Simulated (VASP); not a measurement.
Set up this calculation in VASP 6.6.1, as the native input.

* Task: relaxation of the atoms
* Functional: PBE
* Potentials or basis: VASP PAW PBE potentials, release 64 (B, H)
* Cutoff: 520 eV
* k mesh: 1 × 1 × 1
* Occupations: gaussian, width 0.005 eV
* Spin: no spin polarisation
* Dipole correction: no
* Further INCAR settings: ALGO = Normal; EDIFF = 1e-07; ISYM = 0; IBRION = 2; EDIFFG = -0.01; NSW = 100

The structure of B2H6 lies in POSCAR:

```
BH3
1.0
   14.0000000000      0.0000000000      0.0000000000
    0.0000000000     14.5000000000      0.0000000000
    0.0000000000      0.0000000000     15.0000000000
B H
2 6
Direct
    0.5641174622      0.4994365863      0.5002282527
    0.4364765236      0.5004553201      0.4990460081
    0.5013463668      0.4993335170      0.5661263933
    0.4999219510      0.5008668375      0.4338736067
    0.6041554889      0.5713177601      0.5013362135
    0.6036001503      0.4280154333      0.4999951283
    0.3958445111      0.5719845667      0.4998466211
    0.3966320182      0.4287561360      0.5009153634
```

These files were run (other wordings do the same):

INCAR

```
PREC     = Accurate       # precision mode
ENCUT    = 520            # plane-wave cutoff, eV
EDIFF    = 1E-7           # SCF threshold, eV
ISMEAR   = 0              # smearing method
SIGMA    = 0.005          # smearing width, eV
LREAL    = False          # projectors in reciprocal space
LASPH    = True           # aspherical terms in the spheres
NELM     = 80             # most SCF steps
ALGO     = Normal         # electronic algorithm
ISIF     = 2              # what is computed and relaxed
LWAVE    = False          # write WAVECAR
LCHARG   = False          # write CHGCAR
GGA      = PE             # functional
IBRION   = 2              # ionic algorithm
NSW      = 100            # ionic steps
EDIFFG   = -0.01          # ionic threshold
ISYM     = 0
```

KPOINTS

```
regular mesh
0
Gamma
  1 1 1
```

Potentials or basis: VASP PAW PBE potentials, release 64 (B, H).

Launch:

```bash
$ cat potpaw_PBE.64/B/POTCAR potpaw_PBE.64/H/POTCAR > POTCAR
$ mpirun -np 1 vasp_gam > vasp.out
```

It gave:

* Energy gained by relaxing: 3.5 meV/atom
* Ionic steps: 14
* Largest force after relaxing: 0.010 eV/Å
* Gap between the frontier levels: 5.80 eV

It took 24 min on 1 thread of Intel(R) Xeon(R) Platinum 8488C (Sapphire Rapids), on a shared host, peak memory 1.8 GiB.
